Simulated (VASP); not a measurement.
# ZnSi11N15 (a cell with a defect) in VASP: further runs

The runs below take ZnSi11N15 (a cell with a defect) through single point, with PBE, LDA, PBEsol.

All numbers are computed with VASP 6.6.1; they aren't measurements. Logs are shortened: lines on timing, memory, paths and dates and some standing lists are left out, and cuts for length are marked.

## (1) The cell of the first run

The cell holds a defect, 27 atoms: a = 7.663 Å, b = 7.663 Å, c = 5.852 Å, α = 90.00°, β = 90.00°, γ = 120.00°.

## (2) Single point, PBE

INCAR reads:

```
SYSTEM = ZnSi11N15
PREC     = Accurate       ! precision mode
ENCUT    = 520            ! plane-wave cutoff, eV
EDIFF    = 1E-6           ! SCF threshold, eV
ISMEAR   = -1             ! smearing method
SIGMA    = 0.01           ! smearing width, eV
LREAL    = .FALSE.        ! projectors in reciprocal space
LASPH    = .TRUE.         ! aspherical terms in the spheres
NELM     = 120            ! most SCF steps
ALGO     = Normal         ! electronic algorithm
ISIF     = 2              ! what is computed and relaxed
LWAVE    = .FALSE.        ! write WAVECAR
LCHARG   = .TRUE.         ! write CHGCAR
GGA      = PE             ! functional
LELF     = .TRUE.         ! ELF
LVHAR    = .TRUE.       
NELECT   = 130.0        
NBANDS   = 84             ! bands
GGA_COMPAT= .FALSE.
```

KPOINTS reads:

```
Automatic mesh
0
Gamma
  1 1 1
  0.25 0.25 0.25
```

POSCAR reads:

```
ZnSi11N15
1.0
    7.6633883300      0.0000000000      0.0000000000
   -3.8316941700      6.6366889800      0.0000000000
    0.0000000000      0.0000000000      5.8522780000
Si N Zn
11 15 1
Direct
    0.2808304985      0.8635744446      0.3797406753
    0.3951410657      0.2416947675      0.1287713947
    0.8391121547      0.5936972505      0.1296995802
    0.1605707398      0.4122471323      0.3701705558
    0.5885514489      0.7492355021      0.3641117185
    0.7665781852      0.1683848683      0.1245677324
    0.2726989234      0.8546362527      0.8722365889
    0.8816541226      0.6786629618      0.6267046781
    0.1595708846      0.4066276133      0.8768522275
    0.5881491049      0.7520263515      0.8814533418
    0.7528663603      0.1292603891      0.6175470475
    0.3366234380      0.6729723230      0.3787273947
    0.6645332989      0.3320538309      0.1393224997
    0.9989775221      0.7094310151      0.3768477847
    0.3269426539      0.9858066303      0.1229765572
    0.6643438028      0.6778138939      0.1218088068
    0.3043057801      0.3043458878      0.3564782808
    0.0159908193      0.3605882402      0.1225531323
    0.7307781229      0.0124672107      0.3601611202
    0.3343097604      0.6681040822      0.8690650034
    0.9937319866      0.7018483183      0.8784620279
    0.4501790039      1.0504915962      0.6044530010
    0.6608663084      0.6766589505      0.6246663265
    0.2999194691      0.2939932858      0.8956226960
    0.0032645684      0.3361522601      0.6230117571
    0.7156319738      0.0166810589      0.8807901812
    0.4306565370      0.2976553528      0.6267807168
```

Potentials or basis: VASP PAW PBE potentials, release 64 (Si, N, Zn).

Command:

```console
$ cat potpaw_PBE.64/Si/POTCAR potpaw_PBE.64/N/POTCAR potpaw_PBE.64/Zn/POTCAR > POTCAR
$ mpirun -np 1 vasp_std > vasp.out
```

OUTCAR:

```text
SYSTEM = ZnSi11N15
   PREC = Accurate
   ENCUT = 520
   EDIFF = 1E-6
   ISMEAR = -1
   LREAL = .FALSE.
   LASPH = .TRUE.
   NELM = 120
   ISIF = 2
   GGA = PE
   NELECT = 130.0

 ion  position               nearest neighbor table
   1  0.281  0.864  0.380-  15 1.71  12 1.71  14 1.87  22 1.90   7 2.88   5 2.90   2 2.96   7 2.97
                             8 3.02   4 3.10
   2  0.395  0.242  0.129-  17 1.68  24 1.69  15 1.76  13 1.82  27 2.94  27 2.96   1 2.96   7 3.02
                             4 3.05   9 3.05   3 3.11
   3  0.839  0.594  0.130-  16 1.75  13 1.77  21 1.81  14 1.81   8 2.96   8 3.00   6 3.02   5 3.05
                            10 3.10   2 3.11
   4  0.161  0.412  0.370-  17 1.68  18 1.75  12 1.77  25 1.81   9 2.89   9 2.97   5 2.99   6 3.01
                            27 3.02   2 3.05   1 3.10  11 3.13
   5  0.589  0.749  0.364-  12 1.72  16 1.72  19 1.75  23 1.80  10 2.82   1 2.90  11 2.93   8 2.99
                             4 2.99  10 3.03   3 3.05   6 3.12
   6  0.767  0.168  0.125-  18 1.73  19 1.75  26 1.76  13 1.78  11 2.90  11 2.98   9 3.00   4 3.01
                             3 3.02  10 3.12   5 3.12
   7  0.273  0.855  0.872-  15 1.71  20 1.72  21 1.85  22 2.13   1 2.88  10 2.89   8 2.97   1 2.97
                             2 3.02   9 3.09
   8  0.882  0.679  0.627-  21 1.67  14 1.67  23 1.68   3 2.96   7 2.97  10 2.98   5 2.99   3 3.00
                             1 3.02
   9  0.160  0.407  0.877-  24 1.69  18 1.74  20 1.77  25 1.81   4 2.89   4 2.97  27 2.98   6 3.00
                            10 3.02   2 3.05   7 3.09  11 3.15
  10  0.588  0.752  0.881-  20 1.72  16 1.72  26 1.76  23 1.80   5 2.82   7 2.89  11 2.95   8 2.98
                             9 3.02   5 3.03   3 3.10   6 3.12
  11  0.753  0.129  0.618-  19 1.72  26 1.72  25 1.78  22 2.09   6 2.90   5 2.93  10 2.95   6 2.98
                             4 3.13   9 3.15
  12  0.337  0.673  0.379-   1 1.71   5 1.72   4 1.77
  13  0.665  0.332  0.139-   3 1.77   6 1.78   2 1.82
  14  0.999  0.709  0.377-   8 1.67   3 1.81   1 1.87
  15  0.327  0.986  0.123-   7 1.71   1 1.71   2 1.76
  16  0.664  0.678  0.122-   5 1.72  10 1.72   3 1.75
  17  0.304  0.304  0.356-   4 1.68   2 1.68  27 1.87
  18  0.016  0.361  0.123-   6 1.73   9 1.74   4 1.75
  19  0.731  0.012  0.360-  11 1.72   5 1.75   6 1.75
  20  0.334  0.668  0.869-   7 1.72  10 1.72   9 1.77
  21  0.994  0.702  0.878-   8 1.67   3 1.81   7 1.85
  22  0.450  0.050  0.604-   1 1.90  27 1.98  11 2.09   7 2.13
  23  0.661  0.677  0.625-   8 1.68  10 1.80   5 1.80
  24  0.300  0.294  0.896-   9 1.69   2 1.69  27 1.86
  25  0.003  0.336  0.623-  11 1.78   4 1.81   9 1.81
  26  0.716  0.017  0.881-  11 1.72   6 1.76  10 1.76
  27  0.431  0.298  0.627-  24 1.86  17 1.87  22 1.98   2 2.94   2 2.96   9 2.98   4 3.02

  LATTYP: Found a hexagonal cell.
 ALAT       =     7.6633883300
 C/A-ratio  =     0.7636671597

  Lattice vectors:

 A1 = (   7.6633883300,   0.0000000000,   0.0000000000)
 A2 = (  -3.8316941700,   6.6366889800,   0.0000000000)
 A3 = (   0.0000000000,   0.0000000000,   5.8522780000)
[... 171 lines left out ...]
   EMIN   =  10.00;   EMAX   =-10.00  energy-range for DOS
   EFERMI =   0.00;   METHOD = LEGACY
   ISMEAR =    -1;   SIGMA  =   0.01  broadening in eV -4-tet -1-fermi 0-gaus
   EFERMI_NEDOS =   21; number of points for ismear=-14 and -15
   IALGO  =     38    algorithm
   IMIX   =      4    mixing-type and parameters
     AMIX     =   0.40;   BMIX     =  1.00
     AMIX_MAG =   1.60;   BMIX_MAG =  1.00
  volume/ion in A,a.u.               =      11.02        74.39
  Fermi-wavevector in a.u.,A,eV,Ry     =   1.242101  2.347230 20.991267  1.542815
  Thomas-Fermi vector in A             =   2.376470
   LORBIT       =      0    0 simple, 1 ext, 2 COOP (PROOUT), +10 PAW based schemes
   GGA     = PE    functional components
   LHFCALC =     F    Hartree Fock is set to
   AEXX    =    0.0000 exact exchange contribution
   IVDW    =     0    specifies the selected vdW correction
   LEPSILON=     F    determine dielectric tensor
   LRPA    =     F    only Hartree local field effects (RPA)
 non-spin polarized calculation
  energy-cutoff  :      520.00
  volume of cell :      297.64
 maximum number of plane-waves:      8005
 NGX is ok and might be reduce to    60
   NGX = 29   NGY = 29   NGZ = 21

 number of electron     129.9999997 magnetization

 Free energy of the ion-electron system (eV)
  ---------------------------------------------------
  ext. energy  EPLUGINS =         0.00000000
  ---------------------------------------------------
  free energy    TOTEN  =      -214.22793660 eV

  energy without entropy =     -214.22793660  energy(sigma->0) =     -214.22793660

 E-fermi :   6.1980     XC(G=0): -10.6068

 val. band max:        5.9260605441   @ k =  -0.2500   0.5000   0.2500
 cond. band min:       7.6826509957   @ k =  -0.2500   0.5000   0.2500
 fundamental gap:      1.7565904516
 Fermi energy:         6.1979874951

 k-point     1 :       0.2500    0.2500    0.2500
  band No.  band energies     occupation
      1     -11.6460      2.00000
      2     -10.9717      2.00000
      3     -10.7116      2.00000
      4     -10.3272      2.00000
      5      -9.9896      2.00000
      6      -9.7485      2.00000
[... 469 lines left out ...]
     76      11.9644      0.00000
     77      12.0932      0.00000
 [bands above 77 left out]

------------------------ aborting loop because EDIFF is reached ----------------------------------------

  FORCE on cell =-STRESS in cart. coord.  units (eV):
  Direction    XX          YY          ZZ          XY          YZ          ZX
  --------------------------------------------------------------------------------------
  -------------------------------------------------------------------------------------
  Total      -12.6253638    -16.9510912     -2.0763926    -12.2821378     -0.3132851     -0.8803731
  in kB      -67.9606052    -91.2454036    -11.1769371    -66.1130663     -1.6863707     -4.7389280
  external PRESSURE =     -56.7943153 kB  Pullay stress =       0.0000000 kB

 VOLUME and BASIS-vectors are now :
 -----------------------------------------------------------------------------
  energy-cutoff  :      520.00
  volume of cell :      297.64
      direct lattice vectors                 reciprocal lattice vectors
     7.663388330  0.000000000  0.000000000     0.130490582  0.075338772  0.000000000
    -3.831694170  6.636688980  0.000000000     0.000000000  0.150677545  0.000000000
     0.000000000  0.000000000  5.852278000     0.000000000  0.000000000  0.170873632

 POSITION                                       TOTAL-FORCE (eV/Angst)
 -----------------------------------------------------------------------------------
     -1.15684      5.73127      2.22235         0.426519      0.376281     -0.227510
      2.10202      1.60405      0.75361        -0.170383      0.404855     -0.120247
      4.15558      3.94018      0.75904         0.246044      0.143893     -0.062487
     -0.34909      2.73596      2.16634        -0.087823      0.025165     -0.018758
      1.63946      4.97244      2.13088         0.051114     -0.138436      0.022060
      5.22939      1.11752      0.72900         0.084929      0.178897     -0.102372
[... 19 lines left out ...]
      5.42025      0.11071      5.15463         0.168907     -0.086169      0.262127
      2.15976      1.97545      3.66809        -0.036549     -0.440276     -0.128918
 -----------------------------------------------------------------------------------
    total drift:                                0.000222      0.000735      0.000182

  FREE ENERGIE OF THE ION-ELECTRON SYSTEM (eV)
  ---------------------------------------------------
  free  energy   TOTEN  =      -214.2279366028 eV

  energy  without entropy=     -214.2279366028  energy(sigma->0) =     -214.22793660
```

It took 3.9 min on 1 thread of Intel Xeon Platinum 8375C at 2.90GHz (Ice Lake), shared host; peak memory 0.45 GiB.

Results:

```
Free energy   : -214.2279 eV
Largest force : 3.259 eV/Å
```

Forces on the atoms (eV/Å):
```
Si   0.427  0.376 -0.228
Si  -0.170  0.405 -0.120
Si   0.246  0.144 -0.062
Si  -0.088  0.025 -0.019
Si   0.051 -0.138  0.022
Si   0.085  0.179 -0.102
Si   0.458  0.421  0.012
Si   0.226  0.422 -0.024
Si  -0.034  0.061 -0.038
Si   0.065 -0.091  0.074
Si  -0.218 -0.233  0.174
N   -0.001 -0.047  0.030
N    0.155  0.324 -0.222
N    0.235  0.404  0.157
N    0.179  0.186 -0.129
N    0.144  0.102 -0.003
N    0.080  0.011 -0.135
N   -0.194  0.010  0.097
N   -0.298  0.120 -0.068
N    0.024  0.076 -0.034
N    0.325  0.528 -0.253
N   -1.366 -2.881  0.677
N    0.068  0.049 -0.038
N   -0.062  0.172  0.128
N   -0.469 -0.098 -0.028
N    0.169 -0.086  0.262
Zn  -0.037 -0.440 -0.129
```

Caveat: the cell carries a net charge on a neutralising background, which shifts energy and pressure; the cell is charged against a uniform background, so pressure and absolute levels hang on convention.

(Continued in part 2 of 2.)
